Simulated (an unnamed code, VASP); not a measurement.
Two plane-wave programs on MoS

```
CELL_PARAMETERS angstrom
0.00000 2.56619 2.56619
2.56619 0.00000 2.56619
2.56619 2.56619 0.00000
ATOMIC_POSITIONS crystal
Mo 0.00000 0.00000 0.00000
S 0.25000 0.25000 0.25000
```

Alike in both runs: task relaxation of cell and atoms; functional PBE; k mesh 6 × 6 × 6; occupations gaussian, width 0.1 eV; collinear spin; Hubbard terms Mo d U = 4.38 eV.

|  | VASP | unnamed code |
| --- | --- | --- |
| version | VASP 6.6.1 | unnamed code |
| potentials or method | VASP PAW PBE potentials, release 64 (Mo_sv, S), cutoff 600 eV | scalar-relativistic, plane waves, PAW |
| valence electrons in the cell | 20 | 20 |

|  | VASP | unnamed code | unnamed code less VASP |
| --- | --- | --- | --- |
| gap on the k mesh at the Fermi level, each at its own relaxed structure (eV) | none | none | - |
| net moment per atom (μB) | 0.70 | 2.00 | +1.301 |
| size of the moment on the site where the two differ most (μB) | 1.39 | 2.99 | +1.606 |
| relaxed volume (Å³/atom) | 20.54 | 26.47 | +5.933 |
| relaxed cell length with the largest relative difference (Å) | 3.873 | 4.215 | +0.3419 |

The net moments are unlike, so the other rows may belong to different states. Site moments also hang on the region over which each program counts them. The programs project onto different local orbitals, so the same U acts differently, and such runs can settle in different states. A gap of «none» marks a metal or a gap that the smearing closes. The unnamed code's warnings: cell relax basis refresh, filled band counts differ across k points.

Noted on VASP's run: the volume moved by over 15 %.

Time and hardware:

|  | VASP | unnamed code |
| --- | --- | --- |
| wall time | not given | 7.5 s |
| run on | 1 core | 1 thread |
| processor | Intel Xeon 6975P-C (Granite Rapids) | AMD EPYC 9R45 (Zen 5) |
| launch command | `mpirun -np 1 vasp_std > vasp.out` | `dft run input.yaml --threads 1 --pin off --max-ram 2560MiB --backend cpu --events-out ev --progress --plain --runs-dir out` |

Each time is that of a single run on a host shared with other jobs, which can slow it. The unnamed code's time covers its whole relaxation, of 8 steps. The unnamed code was a development build. These times show the scale of the cost.
